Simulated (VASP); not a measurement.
Here is a VASP 6.6.1 calculation.

File INCAR:

```
SYSTEM = Hf5S3
PREC = Accurate ; ENCUT = 500
EDIFF = 1E-6 ; ISMEAR = 0
SIGMA = 0.2 ; LREAL = .FALSE.
LASPH = .TRUE. ; NELM = 120
ALGO = Normal ; ISIF = 2
LWAVE = .FALSE. ; LCHARG = .FALSE.
GGA = PE ; NBANDS = 44
GGA_COMPAT = .FALSE.
```

The input KPOINTS:

```
regular mesh
0
G
  4 4 2
  0 0 0
```

File POSCAR:

```
Hf5S3
1.0
    4.9211378236     -0.0000000027      0.0000000000
   -2.4605689095      4.2618303721      0.0000000000
    0.0000000000      0.0000000000      7.7978621228
Hf S
5 3
Direct
    0.3333333333      0.6666666667      0.3060782846
    0.6666666667      0.3333333333      0.3060782846
    0.6666666667      0.3333333333      0.6939217154
    0.3333333333      0.6666666667      0.6939217154
    0.0000000000      0.0000000000      0.0000000000
    0.3333333333      0.6666666667      0.0000000000
    0.6666666667      0.3333333333      0.0000000000
    0.0000000000      0.0000000000      0.5000000000
```

Potentials or basis: VASP PAW PBE potentials, release 64 (Hf_pv, S).

Run with:

```console
$ cat potpaw_PBE.64/Hf_pv/POTCAR potpaw_PBE.64/S/POTCAR > POTCAR
$ mpirun -np 1 vasp_std > vasp.out
```

**Question.** Estimate the pressure.

**Answer.** -0.5 GPa.

**Question.** Predict the band gap on the k mesh.

**Answer.** Zero (bands 34 and 35 overlap by 0.31 eV).

**Question.** Estimate the largest force.

**Answer.** 0.030 eV/Å.

Forces on the atoms (eV/Å):
```
Hf   0.000  0.000 -0.030
Hf   0.000  0.000 -0.030
Hf   0.000  0.000  0.030
Hf   0.000  0.000  0.030
Hf   0.000  0.000  0.000
S    0.000  0.000  0.000
S    0.000  0.000  0.000
S    0.000  0.000  0.000
```

Caveat: the k points lie up to 0.40 Å⁻¹ apart; spin-orbit coupling is left out, which moves the levels of the heavy elements.

Timing: the PBE single point behind this (8 atoms in its input) needed 1.8 min of wall time on one MPI rank of Intel Xeon 8259CL. The host was shared with other jobs, which can slow a run.
